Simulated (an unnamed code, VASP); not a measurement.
**Two plane-wave programs on Tl2F**

The input INCAR:

```
  ALGO = Normal
  EDIFF = 1E-6
  EDIFFG = -0.04
  ENCUT = 600
  GGA = PE
  IBRION = 2
  ISIF = 3
  ISMEAR = 0
  LASPH = T
  LCHARG = F
  LREAL = F
  LWAVE = F
  NELM = 60
  NSW = 90
  PREC = Accurate
  SIGMA = 0.1
```

KPOINTS

```
k-points
0
Gamma
  6 6 6
```

POSCAR

```
Tl2F
1.0
    4.7989365700      0.0000000000      0.0000000000
   -2.3994682800      4.1560009800      0.0000000000
    0.0000000000      0.0000000000      3.5774768700
Tl F
2 1
Direct
    0.3333333300      0.6666666700      0.5000000000
    0.6666666700      0.3333333300      0.5000000000
    0.0000000000      0.0000000000      0.0000000000
```

Input for the unnamed code:

```yaml
crystal:
  lattice:
    - [4.79893657, 0.0, 0.0]
    - [-2.39946828, 4.15600098, 0.0]
    - [0.0, 0.0, 3.57747687]
  atoms:
    - { symbol: Tl, position: [0.33333333, 0.66666667, 0.5] }
    - { symbol: Tl, position: [0.66666667, 0.33333333, 0.5] }
    - { symbol: F, position: [0.0, 0.0, 0.0] }
basis:
  ecutwfc: 420
kpoints:
  mp_grid: { grid: [6, 6, 6] }
hamiltonian:
  xc: pbe
scf:
  occupations: { method: gaussian, width: 0.1 }
  lower_state_search: "off"
output:
  forces: true
  stress: true
  eigenvalues: true
relax:
  adjacent_minimum: "off"
  f_tol: 0.04
  max_steps: 70
  cell: { stress_tol: 0.4 }
```

Change from the starting cell: species swapped into the EuHg2 type (P6/mmm, No. 191).

Alike in both runs: task relaxation of cell and atoms; functional PBE; k mesh 6 × 6 × 6; occupations gaussian, width 0.1 eV; no spin polarisation.

```csv
,VASP,unnamed code
version,VASP 6.6.1,unnamed code
potentials or method,"VASP PAW PBE potentials, release 64 (Tl_d, F)","scalar-relativistic, plane waves, PAW"
plane-wave cutoff (eV),600,420
valence electrons in the cell,33,33
```

|  | VASP | unnamed code | unnamed code less VASP |
| --- | --- | --- | --- |
| gap on the k mesh at the Fermi level, each at its own relaxed structure (eV) | none | none | - |
| relaxed volume (Å³/atom) | 25.31 | 25.41 | +0.094 |
| relaxed length of the cell vector where the two differ most in proportion (Å) | 3.188 | 3.202 | +0.0138 |

A gap of «none» marks a metal or a gap that the smearing closes.

Neither program's run includes spin-orbit coupling.

How long it took:

|  | unnamed code | VASP |
| --- | --- | --- |
| wall time | 41 s | not given |
| run on | 1 thread | 1 core |
| processor | Arm Neoverse N1 | AMD EPYC 9755 |
| launch command | `dft run input.yaml --threads 1 --pin off --max-ram 2560MiB --backend cpu --events-out ev --progress --plain --runs-dir out` | `mpirun -np 1 vasp_std > vasp.out` |

Each time is that of a single run on a shared host, so it is rough. The unnamed code's time covers its whole relaxation, of 9 steps. The unnamed code was a development build.
